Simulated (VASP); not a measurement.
**TiAl14N16 (a cell with a defect): single point with PBE**

TiAl14N16 (a cell with a defect):

```xyz
31
Lattice="6.2595 0.0000 0.0000 -3.1298 5.4209 0.0000 0.0000 0.0000 10.0348" Properties=species:S:1:pos:R:3 pbc="T T T"
Ti    0.2760    1.6148    3.9503
N     1.7624    0.7903    4.5633
N    -0.1152    1.8636    2.0069
N     1.5280    0.9281    9.3954
N     0.0272    1.7940    6.9920
N     0.0739    3.5766    4.3184
N    -1.6679    4.5128    1.8677
N    -0.0451    3.6367    9.4577
N    -1.5146    4.4749    6.9201
N     4.7469    0.8280    4.3096
N     3.0803    1.8897    1.8532
N     4.6550    0.9261    9.4567
N     3.1994    1.7949    6.9197
N     3.1807    3.5827    4.4169
N     1.5164    4.5306    1.8612
N     3.0815    3.6471    9.3867
N     1.5850    4.5066    6.9089
Al    1.5603    0.9122    7.4588
Al   -0.0054    1.8116   10.1074
Al   -0.1268    3.7687    2.3966
Al   -1.4716    4.4177    5.0115
Al    0.0164    3.5540    7.5379
Al   -1.6141    4.5670   10.0875
Al    4.4814    0.9148    2.3817
Al    3.2654    1.7752    5.0097
Al    4.7594    0.9214    7.5371
Al    3.0687    1.8304   10.0750
Al    3.1064    3.6167    2.4530
Al    1.6156    4.4693    4.9988
Al    3.1521    3.6085    7.5100
Al    1.5339    4.5318   10.0135
```

```yaml
Program: VASP 6.6.1
Task: single point
Functional: PBE
Potentials_or_basis: VASP PAW PBE potentials, release 64 (Ti_sv, N, Al)
Cutoff: 520 eV
k_mesh: 1 × 1 × 1, shifted
Occupations: fermi-dirac, width 0.01 eV
Spin: no spin polarisation
Dipole_correction: no
Charge: -2
Further_INCAR_settings: LREAL = Auto; ALGO = Normal; EDIFF = 1e-06; NBANDS = 88; NELECT = 136.0
```

```json
{"Largest force": "0.932 eV/Å"}
```

Forces in eV/Å, atoms in the order of the input:
```
Ti  -0.586  0.654  0.311
N    0.215 -0.151  0.235
N   -0.097  0.003  0.124
N    0.206 -0.129  0.067
N   -0.203  0.114 -0.074
N    0.310 -0.081 -0.046
N   -0.102  0.002 -0.056
N    0.211 -0.107 -0.064
N   -0.159  0.070 -0.017
N    0.127 -0.225 -0.001
N   -0.095  0.102  0.008
N    0.208 -0.097 -0.064
N   -0.172  0.053 -0.013
N    0.084 -0.081 -0.127
N   -0.072  0.061 -0.069
N    0.174 -0.116 -0.009
N   -0.172  0.095 -0.077
Al   0.130 -0.083 -0.013
Al  -0.068  0.008  0.099
Al   0.141 -0.114 -0.051
Al  -0.169  0.256 -0.045
Al   0.113 -0.097 -0.008
Al  -0.093  0.010 -0.061
Al   0.221 -0.049  0.007
Al  -0.352 -0.028 -0.035
Al   0.124 -0.067 -0.020
Al  -0.077  0.058 -0.037
Al   0.143 -0.054  0.017
Al  -0.043  0.040  0.019
Al   0.129 -0.088 -0.009
Al  -0.075  0.039  0.008
```

Levels at points of the mesh, in eV from the Fermi level:
```csv
k point,band 64,band 65,band 66,band 67,band 68,band 69,band 70,band 71,band 72,band 73
"(0.25, 0.25, 0.25)",-1.94,-1.81,-1.16,-0.87,-0.53,1.50,1.90,2.46,2.84,3.34
```

It took 11 min on 1 thread of AMD EPYC 7R13, on a shared host, peak memory 0.49 GiB.

Caveat: the k points lie up to 0.58 Å⁻¹ apart; the cell carries a net charge on a neutralising background, which shifts energy and pressure; the cell is charged against a uniform background, so pressure and absolute levels hang on convention.
